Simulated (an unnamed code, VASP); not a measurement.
Ga in VASP and in the unnamed code

File POSCAR:

```
Ga
1.0
   -2.5955962697      2.5955962697      1.3629819028
    2.5955962697     -2.5955962697      1.3629819028
    2.5955962697      2.5955962697     -1.3629819028
Ga
2
Direct
    0.0000000000      0.0000000000      0.0000000000
    0.7500000000      0.2500000000      0.5000000000
```

File INCAR.step1:

```
PREC = Accurate
ENCUT = 520
ISMEAR = 0
SIGMA = 0.1
LREAL = F
LASPH = T
NELM = 100
NBANDS = 20
GGA = PE
ALGO = Normal
EDIFF = 1E-4
LWAVE = T
LCHARG = F
```

File INCAR.step2:

```
PREC = Accurate
ENCUT = 520
EDIFF = 1E-7
ISMEAR = 0
SIGMA = 0.1
LREAL = F
LASPH = T
NELM = 100
ALGO = Normal
ISIF = 2
LWAVE = F
LCHARG = T
METAGGA = R2SCAN
LMIXTAU = T
LELF = T
LVHAR = T
NBANDS = 20
ISTART = 1
```

The input KPOINTS:

```
Automatic mesh
0
Gamma
  18 18 18
```

Input for the unnamed code:

```yaml
crystal:
  lattice:
    - [-2.5955962697, 2.5955962697, 1.3629819028]
    - [2.5955962697, -2.5955962697, 1.3629819028]
    - [2.5955962697, 2.5955962697, -1.3629819028]
  atoms:
    - { symbol: Ga, position: [0.0, 0.0, 0.0] }
    - { symbol: Ga, position: [0.75, 0.25, 0.5] }
basis:
  ecutwfc: 500
kpoints:
  mp_grid: { grid: [18, 18, 18] }
  band_path:
    path:
      - [0.0, 0.0, 0.0]
      - [0.0, 0.0, 0.5]
      - [-0.5, 0.5, 0.5]
      - [0.3189359722, 0.3189359722, -0.3189359722]
      - [-0.3189359722, 0.6810640278, 0.3189359722]
      - [0.25, 0.25, 0.25]
      - [0.0, 0.5, 0.0]
      - [0.11111111, 0.11111111, 0.38888889]
    npoints: 1
hamiltonian:
  xc: r2scan
scf:
  occupations: { method: gaussian, width: 0.1 }
  n_extra_bands: 4
output:
  forces: true
  stress: true
  eigenvalues: true
```

Alike in both runs: task single point; functional r2SCAN; k mesh 18 × 18 × 18; occupations gaussian, width 0.1 eV; no spin polarisation.

```csv
,VASP,unnamed code
version,VASP 6.6.1,unnamed code
potentials or method,"VASP PAW PBE potentials, release 64 (Ga_d)","scalar-relativistic, plane waves, PAW"
plane-wave cutoff (eV),520,500
valence electrons in the cell,26,26
```

|  | VASP | unnamed code | unnamed code less VASP |
| --- | --- | --- | --- |
| gap on the k mesh at the Fermi level (eV) | none | none | - |
| pressure (GPa) | 1.1 | 1.0 | -0.09 |
| traceless stress, the component that is largest in VASP (GPa) | -0.52 | -0.51 | +0.014 |

VASP's potentials were made for PBE, not for r2SCAN. A gap of «none» marks a metal or a gap that the smearing closes. The functional is the same, so the differences come from potentials, cutoffs and numerics.

How long it took:

- unnamed code: 42 s of wall time on 1 thread of an Intel Xeon at 2.7 GHz, started by `dft run input.yaml --threads 1 --pin off --max-ram 2560MiB --backend cpu --events-out ev --progress --plain --runs-dir out`.

Each run was timed once on a host shared with other jobs, which can slow it. A time includes anything else that the run computed. The unnamed code was a development build. These times show the scale of the cost.
